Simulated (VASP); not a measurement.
Here is a VASP 6.6.1 calculation.

File INCAR:

```
ALGO     = Normal         # electronic algorithm
EDIFF    = 1E-6           # SCF threshold, eV
ENCUT    = 1340           # plane-wave cutoff, eV
GGA      = PE             # functional
GGA_COMPAT= False        
ISIF     = 2              # what is computed and relaxed
ISMEAR   = -1             # smearing method
ISPIN    = 2              # spin polarisation
LASPH    = True           # aspherical terms in the spheres
LCHARG   = False          # write CHGCAR
LMAXMIX  = 4              # l up to which the mixer works
LORBIT   = 11             # projections on sites
LREAL    = False          # projectors in reciprocal space
LWAVE    = False          # write WAVECAR
MAGMOM   = 2 0            # initial moments
NBANDS   = 22             # bands
NELM     = 200            # most SCF steps
PREC     = Accurate       # precision mode
SIGMA    = 0.05           # smearing width, eV
```

The input KPOINTS:

```
k-points
0
Gamma
  11 11 10
```

Contents of POSCAR:

```
CoO
1.0
    2.9123193196      0.0000000000      0.0000000000
   -1.4561596547      2.5221425106      0.0000000000
    0.0000000000      0.0000000000      2.8422793619
Co O
1 1
Direct
    0.0000000000      0.0000000000      0.0000000000
    0.6666666667      0.3333333333      0.5000000000
```

Potentials or basis: VASP PAW PBE potentials, release 64 (Co_sv, O_h).

Run with:

```console
$ cat potpaw_PBE.64/Co_sv/POTCAR potpaw_PBE.64/O_h/POTCAR > POTCAR
$ mpirun -np 1 vasp_std > vasp.out
```

**Question.** Estimate the site moments.

**Answer.** Co +2.54; O +0.29 μB.

**Question.** Predict the band gap on the k mesh.

**Answer.** Zero (filled and empty bands overlap).

**Question.** Predict the net moment.

**Answer.** 3.00 μB per cell.

**Question.** Predict the pressure.

**Answer.** -15.8 GPa.

Stress tensor (GPa, compression positive):
```
-13.65   0.00   0.00
  0.00 -13.65   0.00
  0.00   0.00 -20.22
```

Caveat: the stress differs along the axes, from -20 to -14 GPa; a cell with one magnetic atom can't hold antiferromagnetic order, which such compounds often take; semilocal functionals often make such compounds metallic where correlation or magnetic order opens a gap, which also shifts bond lengths. With open d or f shells a metallic result of PBE can be an artefact of self-interaction; +U or a hybrid may open a gap.

The PBE single point behind this (2 atoms in its input) took 3.1 min of wall time on one MPI rank of Intel Xeon Platinum 8488C (Sapphire Rapids). The host was shared with other jobs, which can slow a run.
